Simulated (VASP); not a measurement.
## SrV3: single point with PBE

SrV3:

```xyz
8
Lattice="5.9254 0.0000 0.0000 -2.9627 5.1316 0.0000 0.0000 0.0000 4.7561" Properties=species:S:1:pos:R:3 pbc="T T T"
Sr    0.0000    3.4211    1.1890
Sr    2.9627    1.7105    3.5671
V     2.9627    3.4176    1.1890
V    -1.4784    4.2746    3.5671
V     1.4843    0.8570    1.1890
V     0.0000    1.7139    3.5671
V     4.4411    0.8570    1.1890
V     1.4784    4.2746    3.5671
```

* Program: VASP 6.6.1
* Task: single point
* Functional: PBE
* Potentials or basis: VASP PAW PBE potentials, release 64 (Sr_sv, V_sv)
* Cutoff: 520 eV
* k mesh: 6 × 6 × 4
* Occupations: gaussian, width 0.1 eV
* Spin: collinear spin, ferromagnetic start
* Starting moments: [0.0, 0.0, 2.0, 2.0, 2.0, 2.0, 2.0, 2.0] μB

```json
{
  "Pressure": "2.0 GPa",
  "Largest force": "1.916 eV/Å",
  "Band gap on the k mesh": "zero (filled and empty bands overlap)",
  "Net moment": "0.00 μB per cell",
  "Valence electrons inside the program's atomic spheres": "Sr 8.38; V 11.41"
}
```

Forces in eV/Å, atoms in the order of the input:
```
Sr   0.000  0.000  0.000
Sr   0.000  0.000  0.000
V    0.000  1.916  0.000
V   -1.660  0.958  0.000
V   -1.660 -0.958  0.000
V    0.000 -1.916  0.000
V    1.660 -0.958  0.000
V    1.660  0.958  0.000
```

Stress tensor (GPa, compression positive):
```
2.77 0.00 0.00
0.00 2.77 0.00
0.00 0.00 0.55
```

Levels at points of the mesh, in eV from the Fermi level:
Spin up:
```csv
k point,band 47,band 48,band 49,band 50,band 51,band 52
"(0.00, 0.00, 0.00)",-0.09,0.23,0.23,0.35,0.35,0.66
"(0.50, 0.00, 0.00)",-0.44,-0.38,-0.25,-0.05,0.04,0.39
"(0.00, 0.00, 0.50)",0.17,0.17,0.40,0.40,0.40,0.40
"(0.50, 0.00, 0.50)",-0.22,-0.22,-0.10,-0.10,-0.07,-0.07
```
Spin down:
| k point | band 47 | band 48 | band 49 | band 50 | band 51 | band 52 |
| --- | --- | --- | --- | --- | --- | --- |
| (0.00, 0.00, 0.00) | -0.08 | 0.23 | 0.23 | 0.35 | 0.35 | 0.66 |
| (0.50, 0.00, 0.00) | -0.44 | -0.38 | -0.25 | -0.05 | 0.05 | 0.39 |
| (0.00, 0.00, 0.50) | 0.17 | 0.17 | 0.40 | 0.40 | 0.40 | 0.40 |
| (0.50, 0.00, 0.50) | -0.22 | -0.22 | -0.10 | -0.10 | -0.07 | -0.07 |

Wall time 12 min on 1 thread of Intel(R) Xeon(R) Platinum 8559C (Emerald Rapids) (shared host), peak memory 0.5 GiB.

Caveat: the moments typed at the start vanished in this run; forces of over 1 eV/Å act on the atoms, so gaps and moduli don't describe the material at rest.
